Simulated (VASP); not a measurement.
# Si5H32C3 in VASP: further runs, part 2 of 2

VASP 6.6.1. Earlier steps stand in the parts before.

## 3. Single point, PBE+D3(BJ)

This run uses another cell than the first one, of 16.23 Å³/atom, 1.015 times its volume.

INCAR reads:

```
SYSTEM = Si5H32C3
PREC = Accurate ; ENCUT = 520
EDIFF = 1E-6 ; ISMEAR = -1
SIGMA = 0.02 ; LREAL = Auto
LASPH = .True. ; NELM = 120
ALGO = Normal ; ISIF = 2
LWAVE = .False. ; LCHARG = .True.
GGA = PE ; IVDW = 12
LELF = .True. ; LVHAR = .True.
NBANDS = 58 ; GGA_COMPAT = .False.
```

KPOINTS reads:

```
Automatic mesh
0
Gamma
  1 1 1
  0 0 0
```

POSCAR reads:

```
Si5H32C3
1.0
    8.6579470000      0.0000000000      0.0000000000
    0.0000000000      8.6579470000      0.0000000000
    0.0000000000      0.0000000000      8.6579470000
C H Si
3 32 5
Direct
    0.4001756999     -0.0106722760      0.0157774124
    0.8280484969      0.7744445652      0.6893782094
    0.7076042392      0.2793387393     -0.0182491300
    0.4504878581      0.0603376297     -0.0796147170
    0.4922529556     -0.0884158797      0.0628670977
    0.2936954916     -0.0647613112     -0.0266460398
    0.3694293809      0.0594829236      0.1181573415
    0.7698476325      0.8524884710      0.6115999555
    0.8944152696      0.8370344609      0.7795266014
    0.8970602384      0.6877842981      0.6204357684
    0.7334417732      0.7062413295      0.7450842561
    0.7524070083      0.3623607306      0.0631211995
    0.5831521029      0.2974723684     -0.0325596819
    0.7387663611      0.1572543699      0.0086741118
    0.7589674550      0.3166108547     -0.1302733777
    0.5283123124      0.3237834558      0.5692111536
    0.7262229718      0.1297767242      0.5774579124
    0.5501766181      0.1325025436      0.3525778109
    0.7352782363      0.3342131801      0.3873089082
    0.9263743472      0.8160826117      0.1144382150
    0.7881660629      0.6766038184      0.3177658630
    0.7388472117      0.6063100178      0.0559485984
    0.9904195533      0.5473930483      0.1712068692
    0.3415821326      0.7060565282      0.2143002261
    0.5457875868      0.7246406105      0.4127768396
    0.3212655379      0.5917569142      0.4704810505
    0.4822159341      0.4801369193      0.2814755045
    0.2579941873      0.2524270477      0.2571510313
    0.0702822505      0.1075543659      0.1180649408
    0.1754110992     -0.0153731595      0.3382788091
   -0.0041002792      0.1994121701      0.3596464612
    0.1248794893      0.5162771267      0.9289615656
    0.3116212192      0.3769715846      1.0715011307
    0.2840396228      0.3069549860      0.7941143553
    0.3893070725      0.5539881452      0.8688664876
    0.6342496668      0.2248454512      0.4741193264
    0.8605735286      0.6605607542      0.1661132830
    0.4269718907      0.6257141560      0.3424830390
    0.1260691478      0.1388319887      0.2729284437
    0.2730554946      0.4385912734      0.9196983996
```

Potentials or basis: VASP PAW PBE potentials, release 64 (C, H, Si).

Command:

```sh
$ cat potpaw_PBE.64/C/POTCAR potpaw_PBE.64/H/POTCAR potpaw_PBE.64/Si/POTCAR > POTCAR
$ mpirun -np 1 vasp_gam > vasp.out
```

OUTCAR:

```text
SYSTEM = Si5H32C3
   PREC = Accurate
   ENCUT = 520
   EDIFF = 1E-6
   ISMEAR = -1
   LREAL = Auto
   LASPH = .True.
   NELM = 120
   ISIF = 2
   GGA = PE
   IVDW = 12
 IVDW          = 12

 ion  position               nearest neighbor table
   1  0.400  0.989  0.016-   6 1.10   7 1.11   4 1.12   5 1.12
   2  0.828  0.774  0.689-   8 1.08   9 1.11  11 1.12  10 1.13
   3  0.708  0.279  0.982-  12 1.08  13 1.10  15 1.11  14 1.12
   4  0.450  0.060  0.920-   1 1.12
   5  0.492  0.912  0.063-   1 1.12
   6  0.294  0.935  0.973-   1 1.10
   7  0.369  0.059  0.118-   1 1.11
[... 333 lines left out ...]
  Total       0.94785    -2.09086    -0.15813    -0.95584    -0.48533    -0.53219
  in kB       2.33994    -5.16166    -0.39037    -2.35966    -1.19812    -1.31380
  external pressure =       -1.07 kB  Pullay stress =        0.00 kB

 VOLUME and BASIS-vectors are now :
 -----------------------------------------------------------------------------
  energy-cutoff  :      520.00
  volume of cell :      649.00
      direct lattice vectors                 reciprocal lattice vectors
     8.657947000  0.000000000  0.000000000     0.115500823  0.000000000  0.000000000
     0.000000000  8.657947000  0.000000000     0.000000000  0.115500823  0.000000000
     0.000000000  0.000000000  8.657947000     0.000000000  0.000000000  0.115500823

 POSITION                                       TOTAL-FORCE (eV/Angst)
 -----------------------------------------------------------------------------------
      3.46470      8.56555      0.13660         0.744076      0.330014      0.246555
      7.16920      6.70510      5.96860        -0.165370     -1.393176      0.333119
      6.12640      2.41850      8.49995         0.279773     -0.118064     -1.186653
      3.90030      0.52240      7.96865        -0.285473     -0.217048      0.682854
      4.26190      7.89245      0.54430        -0.722491     -0.041249     -0.662017
      2.54280      8.09725      8.42725         0.301852     -0.419853      0.117703
[... 32 lines left out ...]
      1.09150      1.20200      2.36300         0.786927     -0.371475      0.119972
      2.36410      3.79730      7.96270         0.758355     -0.793853     -1.462940
 -----------------------------------------------------------------------------------
    total drift:                               -0.000176      0.006038      0.010903

  FREE ENERGIE OF THE ION-ELECTRON SYSTEM (eV)
  ---------------------------------------------------
  free  energy   TOTEN  =      -167.3625599636 eV

  energy  without entropy=     -167.3625599636  energy(sigma->0) =     -167.36255996
```

OSZICAR:

```text
N       E                     dE             d eps       ncg     rms          rms(c)
DAV:   1     0.298542036932E+03    0.29854E+03   -0.24757E+04   116   0.879E+02
DAV:   2    -0.129863116963E+03   -0.42841E+03   -0.40927E+03   158   0.174E+02
DAV:   3    -0.179917024205E+03   -0.50054E+02   -0.49810E+02   152   0.638E+01
DAV:   4    -0.181537076033E+03   -0.16201E+01   -0.16174E+01   144   0.130E+01
DAV:   5    -0.181586520958E+03   -0.49445E-01   -0.49429E-01   144   0.221E+00    0.228E+01
DAV:   6    -0.169275930405E+03    0.12311E+02   -0.19852E+01   144   0.100E+01    0.121E+01
DAV:   7    -0.166263057142E+03    0.30129E+01   -0.55442E+00   136   0.647E+00    0.449E+00
DAV:   8    -0.165930490864E+03    0.33257E+00   -0.73355E-01   152   0.250E+00    0.596E-01
DAV:   9    -0.165942076756E+03   -0.11586E-01   -0.37764E-02   144   0.712E-01    0.415E-01
DAV:  10    -0.165954589247E+03   -0.12512E-01   -0.22793E-02   136   0.571E-01    0.162E-01
DAV:  11    -0.165955135832E+03   -0.54658E-03   -0.60499E-03   136   0.267E-01    0.738E-02
DAV:  12    -0.165955339223E+03   -0.20339E-03   -0.98406E-04   136   0.117E-01    0.570E-02
DAV:  13    -0.165955185683E+03    0.15354E-03   -0.50016E-04   136   0.838E-02    0.248E-02
DAV:  14    -0.165955163335E+03    0.22348E-04   -0.10532E-04   144   0.407E-02    0.132E-02
DAV:  15    -0.165955162240E+03    0.10949E-05   -0.23465E-05   136   0.190E-02    0.521E-03
DAV:  16    -0.165955161965E+03    0.27535E-06   -0.31145E-06   144   0.756E-03
   1 F= -.16736256E+03 E0= -.16736256E+03  d E =-.104778E-10
```

It took 43 s on 1 thread of Intel Xeon 6975P-C (Granite Rapids), shared host; peak memory 0.52 GiB.

Results:

```
Free energy                : -167.3626 eV
Pressure                   : -0.1 GPa
Largest force              : 1.829 eV/Å
Band gap on the k mesh     : 6.42 eV
Dispersion energy per atom : -0.035 eV
```

Forces in eV/Å, atoms in the order of the input:
```
C    0.744  0.330  0.247
C   -0.165 -1.393  0.333
C    0.280 -0.118 -1.187
H   -0.285 -0.217  0.683
H   -0.722 -0.041 -0.662
H    0.302 -0.420  0.118
H    0.110  0.218 -0.534
H   -0.002  0.518 -0.383
H   -0.117 -0.324 -0.506
H   -0.207  0.863  0.607
H    0.497  0.330 -0.032
H    0.098 -0.028  0.658
H   -0.016 -0.258  0.277
H   -0.230  0.714 -0.092
H   -0.047 -0.462  0.305
H   -0.058 -0.239 -0.103
H    0.340 -0.477  0.332
H    0.050  0.042  0.372
H    0.104 -0.034  0.077
H   -0.256 -0.489  0.148
H   -0.062  0.046  0.435
H    0.140  0.160  0.031
H   -0.099 -0.023  0.041
H    0.140 -0.006  0.202
H    0.347  0.183 -0.082
H   -0.459 -0.130  0.269
H    0.488 -0.584 -0.244
H   -0.346 -0.314  0.358
H   -0.266 -0.080 -0.754
H    0.022  0.375  0.019
H   -0.414  0.339  0.513
H   -0.716  0.167 -0.135
H    0.166 -0.178  0.367
H   -0.328  0.792  0.869
H    0.141  0.149  0.075
Si  -0.439  0.722 -0.617
Si   0.399  0.483 -0.613
Si  -0.679  0.551 -0.048
Si   0.787 -0.371  0.120
Si   0.758 -0.794 -1.463
```

Stress tensor (GPa, compression positive):
```
 0.23 -0.24 -0.13
-0.24 -0.52 -0.12
-0.13 -0.12 -0.04
```

Caveat: the k points lie up to 0.73 Å⁻¹ apart.

## 4. Single point, PBE+D3(BJ)

This run uses another cell than the first one, of 16.23 Å³/atom, 1.015 times its volume.

INCAR reads:

```
PREC     = Accurate       # precision mode
ENCUT    = 520            # plane-wave cutoff, eV
EDIFF    = 1E-6           # SCF threshold, eV
ISMEAR   = -1             # smearing method
SIGMA    = 0.02           # smearing width, eV
LREAL    = Auto         
LASPH    = True           # aspherical terms in the spheres
NELM     = 120            # most SCF steps
ALGO     = Normal         # electronic algorithm
ISIF     = 2              # what is computed and relaxed
LWAVE    = False          # write WAVECAR
LCHARG   = False          # write CHGCAR
GGA      = PE             # functional
IVDW     = 12             # dispersion correction
NBANDS   = 58             # bands
GGA_COMPAT= False
```

KPOINTS reads:

```
Automatic mesh
0
Gamma
  1 1 1
```

POSCAR reads:

```
Si5H32C3
1.0
    8.6579470000      0.0000000000      0.0000000000
    0.0000000000      8.6579470000      0.0000000000
    0.0000000000      0.0000000000      8.6579470000
C H Si
3 32 5
Direct
    0.4138971976     -0.0372721154     -0.0058789919
    0.8400490324      0.7772627853      0.7023951521
    0.6978675199      0.2841204734     -0.0293603091
    0.5401164964     -0.0436593109     -0.0254332811
    0.3867891545     -0.1490769117      0.0427468544
    0.3476459258     -0.0166898689     -0.1103263857
    0.3873204583      0.0545163882      0.0748445330
    0.8146042012      0.8998553583      0.7049477203
    0.9424982620      0.7521644565      0.7732780069
    0.8585407141      0.7436289458      0.5828749009
    0.7340654776      0.7224691951      0.7484568801
    0.7494270870      0.2848134783      0.0896863887
    0.6013896828      0.3663108587     -0.0333219873
    0.6640835293      0.1731010827     -0.0760457416
    0.7865259512      0.3396186186     -0.0993884578
    0.5515972782      0.3453359093      0.5633899122
    0.6088510359      0.0709521553      0.5651108744
    0.5602713900      0.2036395002      0.3321803656
    0.7873691072      0.2759892155      0.5092315765
    0.9405924984      0.7966553734      0.1542744487
    0.7909496327      0.6413876176      0.3342362803
    0.7232892509      0.6747211550      0.0476440893
    0.9276910566      0.5119573959      0.1222576207
    0.3063081814      0.6839496707      0.2368806369
    0.5386149857      0.7629291332      0.3755393744
    0.3289925429      0.5941939816      0.4922414055
    0.5153531201      0.4923569063      0.2952316525
    0.2907040202      0.1907034081      0.2756080627
    0.0706287530      0.1217378670      0.1042741426
    0.1247177882     -0.0325827820      0.3365000964
    0.0408641910      0.2280332739      0.3710348423
    0.1123938504      0.4866858159      0.8647084580
    0.2785533337      0.4373438645      1.0850493772
    0.2968486640      0.2653746899      0.8532392263
    0.3824809738      0.5406478002      0.8455353215
    0.6294448326      0.2213804266      0.4864086140
    0.8454082706      0.6535152040      0.1654895785
    0.4297323603      0.6263378605      0.3512957518
    0.1300770263      0.1229506256      0.2665065979
    0.2707685783      0.4280229482      0.9120406951
```

Command:

```sh
$ cat potpaw_PBE.64/C/POTCAR potpaw_PBE.64/H/POTCAR potpaw_PBE.64/Si/POTCAR > POTCAR
$ mpirun -np 1 vasp_gam > vasp.out
```

Wall time 41 s (1 thread of Intel Xeon 6975P-C (Granite Rapids), shared host); peak memory 0.51 GiB.

The run converged. Its results:

| Item | Value |
| --- | --- |
| Free energy | -167.3570 eV |
| Pressure | -0.1 GPa |
| Largest force | 1.863 eV/Å |
| Band gap on the k mesh | 6.25 eV |
| Dispersion energy per atom | -0.035 eV |

Forces on the atoms (eV/Å):
```
C    0.775 -0.248 -0.012
C   -0.446 -0.091  0.329
C    0.573  1.168  0.725
H   -0.362  0.342 -0.238
H   -0.481 -0.345  0.248
H    0.058 -0.078 -0.414
H    0.081  0.187  0.341
H    0.172  0.524 -0.003
H   -0.227 -0.043 -0.068
H    0.069 -0.170 -0.179
H    0.447 -0.198 -0.078
H   -0.623 -0.463 -0.661
H   -0.161 -0.211  0.192
H    0.044 -0.304  0.132
H    0.252 -0.174 -0.435
H   -0.950  0.665  0.628
H   -0.012 -0.113  0.210
H    0.263  0.061 -0.452
H    0.730 -0.111 -0.460
H    0.203 -0.115 -0.001
H    0.124 -0.030 -0.856
H   -0.412 -0.044  0.152
H    0.379 -0.249 -0.014
H    0.643 -0.338  0.224
H   -0.354 -0.508  0.108
H    0.594 -0.049 -0.236
H    0.141 -0.376 -0.171
H   -0.230 -0.302 -0.183
H    0.021  0.040  0.131
H    0.079 -0.251 -0.028
H   -0.211 -0.066 -0.231
H    0.326 -0.269  0.073
H    0.032 -0.196 -0.253
H   -0.039  0.447  0.145
H    0.167 -0.099 -0.028
Si  -0.033 -0.580  0.212
Si  -0.147  0.418  0.701
Si  -1.207  1.412  0.140
Si   0.292  0.625  0.390
Si  -0.570  0.128 -0.078
```

Stress tensor (GPa, compression positive):
```
-0.10 -0.21 -0.51
-0.21  0.22  0.03
-0.51  0.03 -0.30
```

Levels at points of the mesh, in eV from the valence-band top:
| k point | band 28 | band 29 | band 30 | band 31 | band 32 | band 33 | band 34 | band 35 | band 36 | band 37 |
| --- | --- | --- | --- | --- | --- | --- | --- | --- | --- | --- |
| (0.00, 0.00, 0.00) | -0.45 | -0.38 | -0.18 | -0.11 | 0.00 | 6.25 | 6.64 | 6.90 | 7.00 | 7.14 |

Caveat: the k points lie up to 0.73 Å⁻¹ apart.
